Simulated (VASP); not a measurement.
# Ti3Al2 (P1) in VASP: single point with PBE

Aim: the single point of Ti3Al2 with PBE.

Everything below comes from runs of VASP 6.6.1. Logs are shortened: lines on timing, memory, paths and dates and some standing lists are left out, and cuts for length are marked.

### 1 The cell of the first run

The typed cell holds 10 atoms: a = 4.530 Å, b = 4.623 Å, c = 9.563 Å, α = 97.85°, β = 101.28°, γ = 94.55°.

### 2 Single point, PBE

Input file INCAR:

```
PREC = Accurate
ENCUT = 520
EDIFF = 1E-6
ISMEAR = 0
SIGMA = 0.1
LREAL = F
LASPH = T
NELM = 100
ALGO = Fast
ISIF = 2
LWAVE = F
LCHARG = T
GGA = PE
LELF = T
LVHAR = T
NBANDS = 53
```

Input file KPOINTS:

```
regular mesh
0
Gamma
  4 4 2
```

Input file POSCAR:

```
Ti3Al2
1.0
    4.5301770755      0.0000000000      0.0000000000
   -0.3669282754      4.6079848431      0.0000000000
   -1.8713358062     -1.4596379065      9.2638985847
Ti Al
6 4
Direct
    0.3834508222      0.0546155523      0.5654118838
    0.5362237122      0.0239476382      0.0302561612
    0.9788991682      0.1077531131      0.7235806017
    0.1544741565      0.0009201222      0.2218118641
    0.9462393237      0.5263622461      0.5548188743
    0.0934917018      0.3988821371      0.0389148329
    0.4919138123      0.5541936544      0.7646236585
    0.6294442407      0.5101652757      0.2421810264
    0.8128239203      0.9787355223      0.4223105365
    0.9730391423      0.8444247387      0.9360905605
```

Potentials or basis: VASP PAW PBE potentials, release 64 (Ti_sv, Al).

Launch:

```bash
> cat potpaw_PBE.64/Ti_sv/POTCAR potpaw_PBE.64/Al/POTCAR > POTCAR
> mpirun -np 1 vasp_std > vasp.out
```

OUTCAR:

```text
PREC = Accurate
   ENCUT = 520
   EDIFF = 1E-6
   ISMEAR = 0
   LREAL = F
   LASPH = T
   NELM = 100
   ISIF = 2
   GGA = PE

 ion  position               nearest neighbor table
   1  0.383  0.055  0.565-   3 2.60   9 2.61   9 2.65   7 2.73   3 2.80
   2  0.536  0.024  0.030-  10 2.48  10 2.56   8 2.76   6 2.76   4 2.76   7 3.07
   3  0.979  0.108  0.724-  10 2.51   1 2.60   5 2.68   1 2.80   9 2.80   7 2.91   5 2.92
   4  0.154  0.001  0.222-  10 2.67   9 2.70   6 2.70   2 2.76   8 3.02
   5  0.946  0.526  0.555-   9 2.64   9 2.64   3 2.68   7 2.84   3 2.92   8 3.04   7 3.14
   6  0.093  0.399  0.039-  10 2.46  10 2.59   4 2.70   2 2.76   8 2.76
   7  0.492  0.554  0.765-  10 2.60   1 2.73   5 2.84   3 2.91   2 3.07   5 3.14
   8  0.629  0.510  0.242-   9 2.55   2 2.76   6 2.76   4 3.02   5 3.04   9 3.26
   9  0.813  0.979  0.422-   8 2.55   1 2.61   5 2.64   5 2.64   1 2.65   4 2.70   3 2.80   8 3.26

  10  0.973  0.844  0.936-   6 2.46   2 2.48   3 2.51   2 2.56   6 2.59   7 2.60   4 2.67

  LATTYP: Found a triclinic cell.
 ALAT       =    15.2286159170
 B/A-ratio  =     0.6545081823
 C/A-ratio  =     1.2511366136
 COS(alpha) =     0.0002015049
 COS(beta)  =     0.6096922504
 COS(gamma) =     0.7899354877

  Lattice vectors:

 A1 = (   5.6676563309,  10.6756075927,  -9.2638985847)
 A2 = (   3.7963205247,   9.2159696862,   0.0000000000)
 A3 = (   4.1095998878,  -1.6887090301, -18.5277971694)

Analysis of symmetry for initial positions (statically):
=====================================================================
 Subroutine PRICEL returns:
 Original cell was already a primitive cell.

 Routine SETGRP: Setting up the symmetry group for a
 triclinic supercell.

 Subroutine GETGRP returns: Found  1 space group operations
 (whereof  1 operations were pure point group operations)
 out of a pool of  2 trial point group operations.

The static configuration has the point symmetry C_1 .

Analysis of symmetry for dynamics (positions and initial velocities):
=====================================================================
 Subroutine PRICEL returns:
 Original cell was already a primitive cell.

 Routine SETGRP: Setting up the symmetry group for a
 triclinic supercell.

 Subroutine GETGRP returns: Found  1 space group operations
 (whereof  1 operations were pure point group operations)
 out of a pool of  2 trial point group operations.

The dynamic configuration has the point symmetry C_1 .

 Subroutine INISYM returns: Found  1 space group operations
 (whereof  1 operations are pure point group operations),
 and found     1 'primitive' translations

----------------------------------------------------------------------------------------

                                     Primitive cell

  volume of cell :     193.3838

  direct lattice vectors                    reciprocal lattice vectors
     4.530177076  0.000000000  0.000000000     0.220741923  0.017577413  0.047360074
    -0.366928275  4.607984843  0.000000000     0.000000000  0.217014603  0.034193244
    -1.871335806 -1.459637907  9.263898585     0.000000000  0.000000000  0.107945914

  length of vectors
     4.530177076  4.622570786  9.563067369     0.226448534  0.219691865  0.107945914

  position of ions in fractional coordinates (direct lattice)
     0.383450822  0.054615552  0.565411884
     0.536223712  0.023947638  0.030256161
     0.978899168  0.107753113  0.723580602
     0.154474157  0.000920122  0.221811864
     0.946239324  0.526362246  0.554818874
     0.093491702  0.398882137  0.038914833
     0.491913812  0.554193654  0.764623658
     0.629444241  0.510165276  0.242181026
     0.812823920  0.978735522  0.422310536
     0.973039142  0.844424739  0.936090560

  ion indices of the primitive-cell ions
   primitive index   ion index
                 1           1
                 2           2
                 3           3
                 4           4
                 5           5
                 6           6
                 7           7
                 8           8
                 9           9
                10          10

----------------------------------------------------------------------------------------

 KPOINTS: regular mesh

Automatic generation of k-mesh.
 Grid dimensions read from file:
 generate k-points for:    4    4    2

 Generating k-lattice:

  Cartesian coordinates                     Fractional coordinates (reciprocal lattice)
     0.055185481  0.004394353  0.011840019     0.250000000 -0.000000000 -0.000000000
     0.000000000  0.054253651  0.008548311     0.000000000  0.250000000 -0.000000000
     0.000000000  0.000000000  0.053972957     0.000000000  0.000000000  0.500000000

  Length of vectors
     0.056612134  0.054922966  0.053972957

  Shift w.r.t. Gamma in fractional coordinates (k-lattice)
     0.000000000  0.000000000  0.000000000

 Subroutine IBZKPT returns following result:
 ===========================================

 Found     20 irreducible k-points:

 Following reciprocal coordinates:
            Coordinates               Weight
  0.000000  0.000000  0.000000      1.000000
  0.250000  0.000000 -0.000000      2.000000
  0.500000  0.000000 -0.000000      1.000000
  0.000000  0.250000  0.000000      2.000000
  0.250000  0.250000 -0.000000      2.000000
  0.500000  0.250000 -0.000000      2.000000
[... 12 lines left out ...]
  0.250000  0.500000  0.500000      2.000000
  0.500000  0.500000  0.500000      1.000000
   k-points           NKPTS =     20   k-points in BZ     NKDIM =     20   number of bands    NBANDS=     53
   number of dos      NEDOS =    301   number of ions     NIONS =     10
   total plane-waves  NPLWV =  93312
   dimension x,y,z NGX =    36 NGY =   36 NGZ =   72
   dimension x,y,z NGXF=    72 NGYF=   72 NGZF=  144
   ions per type =               6   4
   NGX,Y,Z   is equivalent  to a cutoff of  13.21, 12.95, 12.52 a.u.
   NGXF,Y,Z  is equivalent  to a cutoff of  26.42, 25.89, 25.03 a.u.
 SYSTEM =  unknown system
   PREC   = accura    normal or accurate (medium, high low for compatibility)
   ISTART =      0    job   : 0-new  1-cont  2-samecut
   ICHARG =      2    charge: 1-file 2-atom 10-const
   ISPIN  =      1    spin polarized calculation?
   LNONCOLLINEAR =      F non collinear calculations
   LSORBIT =      F    spin-orbit coupling
   LASPH  =      T    aspherical Exc in radial PAW
   ENCUT  =  520.0 eV  38.22 Ry    6.18 a.u.   8.42  8.59 17.78*2*pi/ulx,y,z
   NELM   =    100;   NELMIN=  2; NELMDL= -5     # of ELM steps
   EDIFF  = 0.1E-05   stopping-criterion for ELM
   LREAL  =      F    real-space projection
   EDIFFG = 0.1E-04   stopping-criterion for IOM
   NSW    =      0    number of steps for IOM
   IBRION =     -1    ionic relax: 0-MD 1-quasi-New 2-CG
   NFREE  =      0    steps in history (QN), initial steepest desc. (CG)
   ISIF   =      2    stress and relaxation
   ISYM   =      2    0-nonsym 1-usesym 2-fastsym
   POTIM  = 0.5000    time-step for ionic-motion
   TEBEG  =    0.0;   TEEND  =   0.0 temperature during run
   PSTRESS=    0.0 pullay stress
   NELECT =      84.0000    total number of electrons
   NUPDOWN=      -1.0000    fix difference up-down
   EMIN   =  10.00;   EMAX   =-10.00  energy-range for DOS
   EFERMI =   0.00;   METHOD = LEGACY
   ISMEAR =     0;   SIGMA  =   0.10  broadening in eV -4-tet -1-fermi 0-gaus
   EFERMI_NEDOS =   21; number of points for ismear=-14 and -15
   IALGO  =     68    algorithm
   IMIX   =      4    mixing-type and parameters
     AMIX     =   0.40;   BMIX     =  1.00
     AMIX_MAG =   1.60;   BMIX_MAG =  1.00
  volume/ion in A,a.u.               =      19.34       130.50
  Fermi-wavevector in a.u.,A,eV,Ry     =   1.239827  2.342934 20.914497  1.537172
  Thomas-Fermi vector in A             =   2.374294
   LORBIT       =      0    0 simple, 1 ext, 2 COOP (PROOUT), +10 PAW based schemes
   GGA     = PE    functional components
   LHFCALC =     F    Hartree Fock is set to
   AEXX    =    0.0000 exact exchange contribution
   IVDW    =     0    specifies the selected vdW correction
   LEPSILON=     F    determine dielectric tensor
   LRPA    =     F    only Hartree local field effects (RPA)
 non-spin polarized calculation
 RMM-DIIS sequential band-by-band and
 Gauss-broadening in eV      SIGMA  =   0.10
  energy-cutoff  :      520.00
  volume of cell :      193.38
 maximum number of plane-waves:      5244
 NGX is ok and might be reduce to    36
   NGX = 17   NGY = 17   NGZ = 35

 number of electron      84.0000004 magnetization

 Free energy of the ion-electron system (eV)
  ---------------------------------------------------
  ext. energy  EPLUGINS =         0.00000000
  ---------------------------------------------------
  free energy    TOTEN  =       -59.43573407 eV

  energy without entropy =      -59.36714911  energy(sigma->0) =      -59.40144159

 E-fermi :   6.5571     XC(G=0): -10.3168

 val. band max:        6.5555658278   @ k =   0.2500   0.5000   0.5000
 cond. band min:       6.5572035657   @ k =   0.2500   0.2500   0.5000
 fundamental gap:      0.0016377379
 Fermi energy:         6.5570765889

 k-point     1 :       0.0000    0.0000    0.0000
  band No.  band energies     occupation
      1     -50.3802      2.00000
      2     -50.3237      2.00000
      3     -50.2325      2.00000
      4     -50.1525      2.00000
      5     -50.0980      2.00000
      6     -50.0369      2.00000
[... 45 lines left out ...]
     52       8.3520      0.00000
     53       8.5184      0.00000

 k-point     2 :       0.2500    0.0000   -0.0000
  band No.  band energies     occupation
      1     -50.3783      2.00000
      2     -50.3227      2.00000
      3     -50.2319      2.00000
      4     -50.1443      2.00000
      5     -50.1005      2.00000
      6     -50.0462      2.00000
[... 45 lines left out ...]
     52       8.1985      0.00000
     53       8.5016      0.00000
[... 950 lines left out ...]
     52       8.0791      0.00000
     53       8.4306      0.00000

 k-point    20 :       0.5000    0.5000    0.5000
  band No.  band energies     occupation
      1     -50.3744      2.00000
      2     -50.3173      2.00000
      3     -50.2311      2.00000
      4     -50.1357      2.00000
      5     -50.1052      2.00000
      6     -50.0602      2.00000
[... 45 lines left out ...]
     52       7.9154      0.00000
     53       8.2498      0.00000

------------------------ aborting loop because EDIFF is reached ----------------------------------------

  FORCE on cell =-STRESS in cart. coord.  units (eV):
  Direction    XX          YY          ZZ          XY          YZ          ZX
  --------------------------------------------------------------------------------------
  -------------------------------------------------------------------------------------
  Total       -0.6154886      0.3220526     -1.2083004      1.8296036      0.7851891     -0.2504161
  in kB       -5.0993006      2.6681942    -10.0107244     15.1581978      6.5052625     -2.0746880
  external PRESSURE =      -4.1472770 kB  Pullay stress =       0.0000000 kB

 VOLUME and BASIS-vectors are now :
 -----------------------------------------------------------------------------
  energy-cutoff  :      520.00
  volume of cell :      193.38
      direct lattice vectors                 reciprocal lattice vectors
     4.530177076  0.000000000  0.000000000     0.220741923  0.017577413  0.047360074
    -0.366928275  4.607984843  0.000000000     0.000000000  0.217014603  0.034193244
    -1.871335806 -1.459637907  9.263898585     0.000000000  0.000000000  0.107945914

 POSITION                                       TOTAL-FORCE (eV/Angst)
 -----------------------------------------------------------------------------------
      0.65898     -0.57363      5.23792        -0.030612     -0.145767      0.018125
      2.36378      0.06619      0.28029         0.133403     -0.291837      0.300062
      3.04099     -0.55964      6.70318        -0.183625      0.226545      0.102654
      0.28437     -0.31953      2.05484         0.404411     -0.033907      0.553277
      3.05524      1.61563      5.13979        -0.363038      0.111160      0.233554
      0.20435      1.78124      0.36050        -0.207988     -0.250578      0.178323
      0.59424      1.43764      7.08340        -0.153268      0.211791     -0.007523
      2.21110      1.99734      2.24354         0.351236     -0.297211     -0.236634
      2.53283      3.89358      3.91224        -0.440180      0.646328     -0.609682
      2.34646      2.52474      8.67185         0.489662     -0.176524     -0.532156
 -----------------------------------------------------------------------------------
    total drift:                                0.000124     -0.000534     -0.001117

  FREE ENERGIE OF THE ION-ELECTRON SYSTEM (eV)
  ---------------------------------------------------
  free  energy   TOTEN  =       -59.4357340685 eV

  energy  without entropy=      -59.3671491128  energy(sigma->0) =      -59.40144159
```

Run time: 26 min. Hardware: 1 thread of Intel Xeon 8259CL, shared host; peak memory 0.37 GiB.

What came out:

```
Free energy            : -59.4357 eV
Pressure               : -0.4 GPa
Largest force          : 0.992 eV/Å
Band gap on the k mesh : zero (bands 42 and 43 overlap by 0.38 eV)
```

Forces on the atoms (eV/Å):
```
Ti  -0.031 -0.146  0.018
Ti   0.133 -0.292  0.300
Ti  -0.184  0.227  0.103
Ti   0.404 -0.034  0.553
Ti  -0.363  0.111  0.234
Ti  -0.208 -0.251  0.178
Al  -0.153  0.212 -0.008
Al   0.351 -0.297 -0.237
Al  -0.440  0.646 -0.610
Al   0.490 -0.177 -0.532
```

Levels at points of the mesh, in eV from the Fermi level:
```
           k point  band 39  band 40  band 41  band 42  band 43  band 44  band 45  band 46
(0.00, 0.00, 0.00)    -0.59    -0.48    -0.33    -0.26    -0.13     0.06     0.13     0.56
(0.50, 0.00, 0.00)    -0.45    -0.35    -0.25    -0.14     0.05     0.23     0.42     0.50
(0.00, 0.50, 0.00)    -0.47    -0.40    -0.22    -0.16     0.10     0.16     0.24     0.43
(0.50, 0.50, 0.00)    -0.83    -0.61     0.00     0.18     0.37     0.41     0.51     0.60
(0.00, 0.00, 0.50)    -0.58    -0.52    -0.28    -0.23    -0.20    -0.09     0.09     0.46
(0.50, 0.00, 0.50)    -0.47    -0.34    -0.28    -0.15     0.11     0.25     0.39     0.56
(0.00, 0.50, 0.50)    -0.48    -0.34    -0.32    -0.06     0.01     0.28     0.36     0.41
(0.50, 0.50, 0.50)    -0.75    -0.63     0.02     0.16     0.34     0.42     0.47     0.59
```
